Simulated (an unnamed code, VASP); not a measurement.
## Two plane-wave programs on Si5PdW2

```
Si Pd W
1.0
     3.27878    0.06617   -0.05536
     0.06617    3.27478   -0.00455
    -0.18426   -0.01515   10.68471
Si Pd W
5 1 2
Direct
  0.48204 0.47281 0.86541
  0.49443 0.49830 0.13456
  0.51707 0.49302 0.62068
  0.01557 0.00783 0.49856
  0.48562 0.49366 0.36796
  0.99578 0.02361 0.00579
  0.00254 0.00356 0.73579
  0.00693 0.00721 0.27126
```

Change from the starting cell: cell x1, atoms moved at random (sigma 0.05 Å) and cell strained at random (1.5 %), then relaxed without symmetry.

Alike in both runs: task relaxation of cell and atoms; functional PBE; k mesh 6 × 6 × 2; occupations gaussian, width 0.2 eV; no spin polarisation.

|  | VASP | unnamed code |
| --- | --- | --- |
| version | VASP 6.6.1 | unnamed code |
| potentials or method | VASP PAW PBE potentials, release 64 (Si, Pd, W_sv) | scalar-relativistic, plane waves, PAW |
| plane-wave cutoff (eV) | 500 | 420 |
| valence electrons in the cell | 58 | 66 |

```csv
,VASP,unnamed code,unnamed code less VASP
"gap on the k mesh at the Fermi level, each at its own relaxed structure (eV)",none,none,-
relaxed volume (Å³/atom),14.16,14.14,-0.020
relaxed length of the cell vector where the two differ most in proportion (Å),3.246,3.243,-0.0031
```

A gap of «none» marks a metal or a gap that the smearing closes. VASP's potentials hold 58 valence electrons a cell and the unnamed code's 66, so a difference there can come from the potentials and not from the codes.

Spin-orbit coupling is off throughout.

Cost of the runs:

|  | VASP | unnamed code |
| --- | --- | --- |
| wall time | not given | 87 s |
| run on | 1 core | 1 thread |
| processor | virtual AMD Turin | Intel Xeon at 2.7 GHz |
| launch command | `mpirun -np 1 vasp_std > vasp.out` | `dft run input.yaml --threads 1 --pin off --max-ram 2560MiB --backend cpu --events-out ev --progress --plain --runs-dir out` |

Each run was timed once on a shared host, so it is rough. The unnamed code's time covers its whole relaxation, of 5 steps. The unnamed code was a development build. These times show the scale of the cost.
